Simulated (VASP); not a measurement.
# GaAs (F-43m) in VASP: notebook

The runs below take GaAs through relaxation of cell and atoms, single point, with LDA.

Program: VASP 6.6.1. These are calculated values, not measurements. Logs are shortened: lines on timing, memory, paths and dates and some standing lists are left out, and cuts for length are marked.

## Step 1: The cell of the first run

It takes space group F-43m (No. 216, cubic). The conventional cell has a = 5.654 Å, b = 5.654 Å, c = 5.654 Å, α = 90.00°, β = 90.00°, γ = 90.00°. Within 3.2 Å of Ga (site symmetry -43m) lie 4 As at 2.45 Å. As (site symmetry -43m) has 4 Ga at 2.45 Å within 3.2 Å.

## Step 2: Relaxation of cell and atoms, LDA

File INCAR:

```
PREC = Accurate ; ENCUT = 500
EDIFF = 1E-7 ; ISMEAR = 0
SIGMA = 0.01 ; LREAL = False
LASPH = True ; NELM = 120
ALGO = Normal ; ISIF = 3
LWAVE = False ; LCHARG = False
GGA = CA ; IBRION = 2
NSW = 100 ; EDIFFG = -0.005
GGA_COMPAT = False ; NELMIN = 4
```

File KPOINTS:

```
regular mesh
0
Gamma
  12 12 12
```

File POSCAR:

```
GaAs
1.0
    0.0000000000      2.8268500000      2.8268500000
    2.8268500000      0.0000000000      2.8268500000
    2.8268500000      2.8268500000      0.0000000000
Ga As
1 1
Direct
    0.0000000000      0.0000000000      0.0000000000
    0.7500000000      0.7500000000      0.7500000000
```

Potentials or basis: VASP PAW LDA potentials, release 64 (Ga_d, As).

The run is started by

```sh
$ cat potpaw_LDA.64/Ga_d/POTCAR potpaw_LDA.64/As/POTCAR > POTCAR
$ mpirun -np 1 vasp_std > vasp.out
```

OUTCAR:

```text
PREC = Accurate
   ENCUT = 500
   EDIFF = 1E-7
   ISMEAR = 0
   LREAL = False
   LASPH = True
   NELM = 120
   ISIF = 3
   GGA = CA
   IBRION = 2
   NSW = 100
   EDIFFG = -0.005
   NELMIN = 4

 ion  position               nearest neighbor table
   1  0.000  0.000  0.000-   2 2.45   2 2.45   2 2.45   2 2.45
   2  0.750  0.750  0.750-   1 2.45   1 2.45   1 2.45   1 2.45

  LATTYP: Found a face centered cubic cell.
 ALAT       =     5.6537000000

  Lattice vectors:

 A1 = (   0.0000000000,   2.8268500000,   2.8268500000)
 A2 = (   2.8268500000,   0.0000000000,   2.8268500000)
 A3 = (   2.8268500000,   2.8268500000,   0.0000000000)

Analysis of symmetry for initial positions (statically):
=====================================================================
 Subroutine PRICEL returns:
 Original cell was already a primitive cell.

 Routine SETGRP: Setting up the symmetry group for a
 face centered cubic supercell.

 Subroutine GETGRP returns: Found 24 space group operations
 (whereof 24 operations were pure point group operations)
 out of a pool of 48 trial point group operations.

The static configuration has the point symmetry T_d .

Analysis of symmetry for dynamics (positions and initial velocities):
=====================================================================
 Subroutine PRICEL returns:
 Original cell was already a primitive cell.

 Routine SETGRP: Setting up the symmetry group for a
 face centered cubic supercell.

 Subroutine GETGRP returns: Found 24 space group operations
 (whereof 24 operations were pure point group operations)
 out of a pool of 48 trial point group operations.

The dynamic configuration has the point symmetry T_d .

 Subroutine INISYM returns: Found 24 space group operations
 (whereof 24 operations are pure point group operations),
 and found     1 'primitive' translations

----------------------------------------------------------------------------------------

                                     Primitive cell

  volume of cell :      45.1792

  direct lattice vectors                    reciprocal lattice vectors
     0.000000000  2.826850000  2.826850000    -0.176875321  0.176875321  0.176875321
     2.826850000  0.000000000  2.826850000     0.176875321 -0.176875321  0.176875321
     2.826850000  2.826850000  0.000000000     0.176875321  0.176875321 -0.176875321

  length of vectors
     3.997769609  3.997769609  3.997769609     0.306357042  0.306357042  0.306357042

  position of ions in fractional coordinates (direct lattice)
     0.000000000  0.000000000  0.000000000
     0.750000000  0.750000000  0.750000000

  ion indices of the primitive-cell ions
   primitive index   ion index
                 1           1
                 2           2

----------------------------------------------------------------------------------------

 KPOINTS: regular mesh

Automatic generation of k-mesh.
 Grid dimensions read from file:
 generate k-points for:   12   12   12

 Generating k-lattice:

  Cartesian coordinates                     Fractional coordinates (reciprocal lattice)
    -0.014739610  0.014739610  0.014739610     0.083333333  0.000000000  0.000000000
     0.014739610 -0.014739610  0.014739610     0.000000000  0.083333333  0.000000000
     0.014739610  0.014739610 -0.014739610     0.000000000  0.000000000  0.083333333

  Length of vectors
     0.025529753  0.025529753  0.025529753

  Shift w.r.t. Gamma in fractional coordinates (k-lattice)
     0.000000000  0.000000000  0.000000000

 Subroutine IBZKPT returns following result:
 ===========================================

 Found     72 irreducible k-points:

 Following reciprocal coordinates:
            Coordinates               Weight
  0.000000  0.000000  0.000000      1.000000
  0.083333  0.000000  0.000000      8.000000
  0.166667  0.000000  0.000000      8.000000
  0.250000  0.000000  0.000000      8.000000
  0.333333  0.000000  0.000000      8.000000
  0.416667  0.000000  0.000000      8.000000
[... 16 lines left out ...]
  0.500000  0.166667  0.000000     24.000000
 -0.416667  0.166667  0.000000     24.000000
 [... further k-points ...]
   k-points           NKPTS =     72   k-points in BZ     NKDIM =     72   number of bands    NBANDS=     13
   number of dos      NEDOS =    301   number of ions     NIONS =      2
   total plane-waves  NPLWV =  27000
   dimension x,y,z NGX =    30 NGY =   30 NGZ =   30
   dimension x,y,z NGXF=    60 NGYF=   60 NGZF=   60
   ions per type =               1   1
   NGX,Y,Z   is equivalent  to a cutoff of  12.48, 12.48, 12.48 a.u.
   NGXF,Y,Z  is equivalent  to a cutoff of  24.95, 24.95, 24.95 a.u.
 SYSTEM =  unknown system
   PREC   = accura    normal or accurate (medium, high low for compatibility)
   ISTART =      0    job   : 0-new  1-cont  2-samecut
   ICHARG =      2    charge: 1-file 2-atom 10-const
   ISPIN  =      1    spin polarized calculation?
   LNONCOLLINEAR =      F non collinear calculations
   LSORBIT =      F    spin-orbit coupling
   LASPH  =      T    aspherical Exc in radial PAW
   ENCUT  =  500.0 eV  36.75 Ry    6.06 a.u.   7.29  7.29  7.29*2*pi/ulx,y,z
   NELM   =    120;   NELMIN=  4; NELMDL= -5     # of ELM steps
   EDIFF  = 0.1E-06   stopping-criterion for ELM
   LREAL  =      F    real-space projection
   EDIFFG = -.5E-02   stopping-criterion for IOM
   NSW    =    100    number of steps for IOM
   IBRION =      2    ionic relax: 0-MD 1-quasi-New 2-CG
   NFREE  =      1    steps in history (QN), initial steepest desc. (CG)
   ISIF   =      3    stress and relaxation
   ISYM   =      2    0-nonsym 1-usesym 2-fastsym
   POTIM  = 0.5000    time-step for ionic-motion
   TEBEG  =    0.0;   TEEND  =   0.0 temperature during run
   PSTRESS=    0.0 pullay stress
   NELECT =      18.0000    total number of electrons
   NUPDOWN=      -1.0000    fix difference up-down
   EMIN   =  10.00;   EMAX   =-10.00  energy-range for DOS
   EFERMI =   0.00;   METHOD = LEGACY
   ISMEAR =     0;   SIGMA  =   0.01  broadening in eV -4-tet -1-fermi 0-gaus
   EFERMI_NEDOS =   21; number of points for ismear=-14 and -15
   IALGO  =     38    algorithm
   IMIX   =      4    mixing-type and parameters
     AMIX     =   0.40;   BMIX     =  1.00
     AMIX_MAG =   1.60;   BMIX_MAG =  1.00
  volume/ion in A,a.u.               =      22.59       152.44
  Fermi-wavevector in a.u.,A,eV,Ry     =   1.204628  2.276417 19.743799  1.451128
  Thomas-Fermi vector in A             =   2.340347
   LORBIT       =      0    0 simple, 1 ext, 2 COOP (PROOUT), +10 PAW based schemes
   GGA     = CA    functional components
   LHFCALC =     F    Hartree Fock is set to
   AEXX    =    0.0000 exact exchange contribution
   IVDW    =     0    specifies the selected vdW correction
   LEPSILON=     F    determine dielectric tensor
   LRPA    =     F    only Hartree local field effects (RPA)
 conjugate gradient relaxation of ions
 non-spin polarized calculation
 Gauss-broadening in eV      SIGMA  =   0.01
  energy-cutoff  :      500.00
  volume of cell :       45.18
 maximum number of plane-waves:      1174
 NGX is ok and might be reduce to    30

--------------------------------------- Ionic step        1  -------------------------------------------

 number of electron      17.9999995 magnetization

 Free energy of the ion-electron system (eV)
  ---------------------------------------------------
  ext. energy  EPLUGINS =         0.00000000
  ---------------------------------------------------
  free energy    TOTEN  =        -9.63706364 eV

  energy without entropy =       -9.63706364  energy(sigma->0) =       -9.63706364

 E-fermi :   3.8839     XC(G=0):  -9.9126

 val. band max:        3.7997274488   @ k =   0.0000   0.0000   0.0000
 cond. band min:       4.1322499591   @ k =   0.0000   0.0000   0.0000
 fundamental gap:      0.3325225103
 Fermi energy:         3.8839107483

 k-point     1 :       0.0000    0.0000    0.0000
  band No.  band energies     occupation
      1     -11.1267      2.00000
      2     -11.1267      2.00000
      3     -11.1267      2.00000
      4     -11.0485      2.00000
      5     -11.0485      2.00000
      6      -8.9644      2.00000
      7       3.7997      2.00000
      8       3.7997      2.00000
      9       3.7997      2.00000
     10       4.1322      0.00000
     11       7.4741      0.00000
     12       7.4741      0.00000
     13       7.4741      0.00000
[... 819 lines left out ...]
 POSITION                                       TOTAL-FORCE (eV/Angst)
 -----------------------------------------------------------------------------------
      0.00000      0.00000      0.00000        -0.000000     -0.000000     -0.000000
      4.19427      4.19427      4.19427         0.000000      0.000000      0.000000
 -----------------------------------------------------------------------------------
    total drift:                                0.000001      0.000001      0.000000

  FREE ENERGIE OF THE ION-ELECTRON SYSTEM (eV)
  ---------------------------------------------------
  free  energy   TOTEN  =        -9.6411577227 eV

  energy  without entropy=       -9.6411577227  energy(sigma->0) =       -9.64115772

--------------------------------------- Ionic step        3  -------------------------------------------

 number of electron      18.0000011 magnetization

 Free energy of the ion-electron system (eV)
  ---------------------------------------------------
  ext. energy  EPLUGINS =         0.00000000
  ---------------------------------------------------
  free energy    TOTEN  =        -9.64221532 eV

  energy without entropy =       -9.64221532  energy(sigma->0) =       -9.64221532

 E-fermi :   4.0987     XC(G=0): -10.0128

 val. band max:        4.0187653731   @ k =   0.0000   0.0000   0.0000
 cond. band min:       4.5223749588   @ k =   0.0000   0.0000   0.0000
 fundamental gap:      0.5036095857
 Fermi energy:         4.0986993437

 k-point     1 :       0.0000    0.0000    0.0000
  band No.  band energies     occupation
      1     -10.9509      2.00000
      2     -10.9509      2.00000
      3     -10.9509      2.00000
      4     -10.8671      2.00000
      5     -10.8671      2.00000
      6      -8.9101      2.00000
      7       4.0188      2.00000
      8       4.0188      2.00000
      9       4.0188      2.00000
     10       4.5224      0.00000
     11       7.6986      0.00000
     12       7.6986      0.00000
     13       7.6986      0.00000
[... 390 lines left out ...]
 POSITION                                       TOTAL-FORCE (eV/Angst)
 -----------------------------------------------------------------------------------
      0.00000      0.00000      0.00000         0.000000     -0.000000      0.000000
      4.20838      4.20838      4.20838        -0.000000      0.000000     -0.000000
 -----------------------------------------------------------------------------------
    total drift:                                0.000001      0.000001      0.000000

  FREE ENERGIE OF THE ION-ELECTRON SYSTEM (eV)
  ---------------------------------------------------
  free  energy   TOTEN  =        -9.6422153214 eV

  energy  without entropy=       -9.6422153214  energy(sigma->0) =       -9.64221532

 reached required accuracy - stopping structural energy minimisation
```

It took 78 s on 1 thread of Intel Xeon 8481C, shared host; peak memory 0.19 GiB.

What came out:

- Free energy: -9.6422 eV
- Relaxed volume: 22.08 Å³/atom
- Relaxed cell: a = 3.968 Å, b = 3.968 Å, c = 3.968 Å, α = 60.00°, β = 60.00°, γ = 60.00°
- Space group after relaxing (to 0.1 Å): F-43m (No. 216)
- Energy gained by relaxing: 2.6 meV/atom
- Ionic steps: 3
- Pressure after relaxing: 0.0 GPa
- Band gap on the k mesh: 0.50 eV

Step by step:
```
step  energy change (eV)  largest force (eV/Å)  pressure (GPa)  volume (Å³)
   1              0.0000                0.0000           -1.60        45.18
   2             -0.0041                0.0000            0.76        43.72
   3             -0.0052                0.0000            0.01        44.17
```

Final structure:
```
Ga As
1.0
     0.00000    2.80559    2.80559
     2.80559    0.00000    2.80559
     2.80559    2.80559    0.00000
Ga As
1 1
Direct
  0.00000 0.00000 0.00000
  0.75000 0.75000 0.75000
```

Caveat: semilocal functionals underestimate gaps, and a narrow one can read as zero. Zero-point motion and thermal expansion aren't in these numbers.

## Step 3: Single point, LDA

This run uses another cell than the first one, of 17.84 Å³/atom.

File INCAR:

```
SYSTEM = GaAs
PREC = Accurate
ENCUT = 520
EDIFF = 1E-6
ISMEAR = 0
SIGMA = 0.01
LREAL = .False.
LASPH = .True.
NELM = 100
ALGO = Normal
ISIF = 2
LWAVE = .False.
LCHARG = .False.
NBANDS = 16
```

File KPOINTS:

```
Automatic mesh
0
Gamma
  12 12 12
  0 0 0
```

File POSCAR:

```
GaAs
1.0
    0.0000000000      2.6131050762      2.6131050762
    2.6131050762      0.0000000000      2.6131050762
    2.6131050762      2.6131050762      0.0000000000
Ga As
1 1
Direct
    0.0000000000      0.0000000000      0.0000000000
    0.7500000000      0.7500000000      0.7500000000
```

Potentials or basis: VASP PAW LDA potentials, release 64 (Ga_d, As).

The run is started by

```sh
$ cat potpaw_LDA.64/Ga_d/POTCAR potpaw_LDA.64/As/POTCAR > POTCAR
$ mpirun -np 1 vasp_std > vasp.out
```

Run time: 20 s. Hardware: 1 thread of AMD EPYC 9R45 (Zen 5), shared host; peak memory 0.14 GiB.

The run converged. Its results:

| Property | Result |
| --- | --- |
| Free energy | -9.0810 eV |
| Pressure | 25.8 GPa |
| Band gap on the k mesh | 0.81 eV (least direct gap 2.23 eV) |

Levels at points of the mesh, in eV from the valence-band top:
| k point | band 7 | band 8 | band 9 | band 10 | band 11 | band 12 |
| --- | --- | --- | --- | --- | --- | --- |
| (0.00, 0.00, 0.00) | 0.00 | 0.00 | 0.00 | 2.23 | 3.67 | 3.67 |
| (0.50, 0.00, 0.00) | -8.23 | -1.56 | -1.56 | 1.59 | 4.58 | 4.58 |
| (0.50, 0.50, 0.00) | -8.15 | -3.65 | -3.65 | 0.81 | 1.29 | 12.02 |

Caveat: the cell stands under pressure. A k mesh can miss the band edges.

## Step 4: Relaxation of cell and atoms, LDA, target pressure 25 GPa, at which the enthalpy is minimised

This run uses another cell than the first one, of 21.99 Å³/atom.

File INCAR:

```
ALGO = Normal
EDIFF = 1E-6
EDIFFG = -0.001
ENCUT = 600
IBRION = 2
ISIF = 3
ISMEAR = 0
LASPH = True
LCHARG = False
LREAL = False
LWAVE = False
NELM = 60
NSW = 80
PREC = Accurate
PSTRESS = 250.0
SIGMA = 0.01
```

File KPOINTS:

```
k-points
0
Gamma
  12 12 12
```

File POSCAR:

```
GaAs
1.0
    0.0000000000      2.8015748656      2.8015748656
    2.8015748656      0.0000000000      2.8015748656
    2.8015748656      2.8015748656      0.0000000000
Ga As
1 1
Direct
    0.0000000000      0.0000000000      0.0000000000
    0.7500000000      0.7500000000      0.7500000000
```

The run is started by

```sh
$ cat potpaw_LDA.64/Ga_d/POTCAR potpaw_LDA.64/As/POTCAR > POTCAR
$ mpirun -np 1 vasp_std > vasp.out
```

Run time: 2.5 min. Hardware: 1 thread of AMD EPYC 9R45 (Zen 5), shared host; peak memory 0.18 GiB.

The run converged. Its results:

```yaml
Free_energy: -9.1068 eV
Relaxed_volume: 17.92 Å³/atom
Relaxed_cell: a = 3.701 Å, b = 3.701 Å, c = 3.701 Å, α = 60.00°, β = 60.00°, γ = 60.00°
Space_group_after_relaxing_to_0.1_Å: F-43m (No. 216)
Energy_change_on_relaxing_the_run_minimises_the_enthalpy: +267.6 meV/atom
Ionic_steps: 16
Pressure_after_relaxing: 25.0 GPa
Band_gap_on_the_k_mesh: 0.83 eV (least direct gap 2.19 eV)
```

Step by step:
```tsv
step	energy change (eV)	largest force (eV/Å)	pressure (GPa)	volume (Å³)
1	0.0000	0.0000	0.30	43.98
2	4.7343	0.0000	133.25	25.74
3	0.4280	0.0000	21.52	36.58
4	0.5029	0.0000	23.96	36.05
5	0.5358	0.0000	25.08	35.84
6	0.5295	0.0000	24.76	35.88
7	0.5343	0.0000	25.02	35.85
8	0.5339	0.0000	24.97	35.85
9	0.5341	0.0000	24.94	35.85
10	0.5342	0.0000	24.97	35.85
11	0.5365	0.0000	25.08	35.83
12	0.5349	0.0000	24.96	35.84
13	0.5354	0.0000	25.05	35.84
14	0.5351	0.0000	25.01	35.84
15	0.5351	0.0000	24.98	35.84
16	0.5351	0.0000	24.99	35.84
```

Final structure:
```
Ga As
1.0
     0.00000    2.61687    2.61687
     2.61687    0.00000    2.61687
     2.61687    2.61687    0.00000
Ga As
1 1
Direct
  0.00000 0.00000 0.00000
  0.75000 0.75000 0.75000
```

Levels at points of the mesh, in eV from the valence-band top:
```tsv
k point	band 7	band 8	band 9	band 10	band 11	band 12
(0.00, 0.00, 0.00)	0.00	0.00	0.00	2.19	3.67	3.67
(0.50, 0.00, 0.00)	-8.19	-1.55	-1.55	1.57	4.58	4.58
(0.50, 0.50, 0.00)	-8.12	-3.63	-3.63	0.83	1.30	11.98
```

Caveat: the cell is relaxed towards a set pressure, so the run minimises the enthalpy, not the energy; the volume moved by over 15 % at a fixed basis, so the end points are rough. A k mesh can miss the band edges.

## Step 5: Single point, LDA

This run uses another cell than the first one, of 20.96 Å³/atom.

File INCAR:

```
SYSTEM = GaAs
ALGO     = Normal         ! electronic algorithm
EDIFF    = 1E-6           ! SCF threshold, eV
ENCUT    = 500            ! plane-wave cutoff, eV
GGA      = CA             ! functional
GGA_COMPAT= .False.      
ISIF     = 2              ! what is computed and relaxed
ISMEAR   = 0              ! smearing method
LASPH    = .True.         ! aspherical terms in the spheres
LCHARG   = .False.        ! write CHGCAR
LREAL    = .False.        ! projectors in reciprocal space
LWAVE    = .False.        ! write WAVECAR
NBANDS   = 16             ! bands
NELM     = 120            ! most SCF steps
PREC     = Accurate       ! precision mode
SIGMA    = 0.01           ! smearing width, eV
```

File KPOINTS:

```
k-points
0
Gamma
  12 12 12
  0 0 0
```

File POSCAR:

```
GaAs
1.0
    0.0000000000      2.7570044794      2.7570044794
    2.7570044794      0.0000000000      2.7570044794
    2.7570044794      2.7570044794      0.0000000000
Ga As
1 1
Direct
    0.0000000000      0.0000000000      0.0000000000
    0.7500000000      0.7500000000      0.7500000000
```

The run is started by

```sh
$ cat potpaw_LDA.64/Ga_d/POTCAR potpaw_LDA.64/As/POTCAR > POTCAR
$ mpirun -np 1 vasp_std > vasp.out
```

Run time: 51 s. Hardware: 1 thread of Intel Xeon 8481C, shared host; peak memory 0.17 GiB.

The run converged. Its results:

```yaml
Free_energy: -9.6126 eV
Pressure: 4.4 GPa
Band_gap_on_the_k_mesh: 0.91 eV
```

Levels at points of the mesh, in eV from the valence-band top:
| k point | band 6 | band 7 | band 8 | band 9 | band 10 | band 11 | band 12 | band 13 |
| --- | --- | --- | --- | --- | --- | --- | --- | --- |
| (0.00, 0.00, 0.00) | -13.33 | 0.00 | 0.00 | 0.00 | 0.91 | 3.69 | 3.69 | 3.69 |
| (0.50, 0.00, 0.00) | -11.32 | -7.12 | -1.27 | -1.27 | 1.08 | 4.60 | 4.60 | 7.63 |
| (0.50, 0.50, 0.00) | -10.48 | -7.24 | -2.97 | -2.97 | 1.20 | 1.50 | 10.65 | 10.65 |

Caveat: the cell stands under pressure.

## Step 6: Overview

```csv
task,cell,cutoff (eV),gap on the mesh (eV),pressure (GPa)
relaxation of cell and atoms,"relaxed from a = 3.998 Å, angles 60.0°, 2 atoms",500,0.50,0.0
single point,"a = 3.695 Å, angles 60.0°, 2 atoms",520,0.81,25.8
relaxation of cell and atoms,"relaxed to 25 GPa from a = 3.962 Å, angles 60.0°, 2 atoms",600,0.83,25.0
single point,"a = 3.899 Å, angles 60.0°, 2 atoms",500,0.91,4.4
```

Alike in all rows: level LDA; potentials or basis VASP PAW LDA potentials, release 64 (Ga_d, As); no spin polarisation; k mesh 12 × 12 × 12; smearing gaussian 0.01 eV.

Caveats: the cell stands under pressure (at least some runs); semilocal functionals underestimate gaps, and a narrow one can read as zero (at least some runs); the cell is relaxed towards a set pressure, so the run minimises the enthalpy, not the energy (at least some runs); the volume moved by over 15 % at a fixed basis, so the end points are rough (at least some runs).

Total energies depend on the potentials used, so only differences within one code and one set of settings carry meaning.
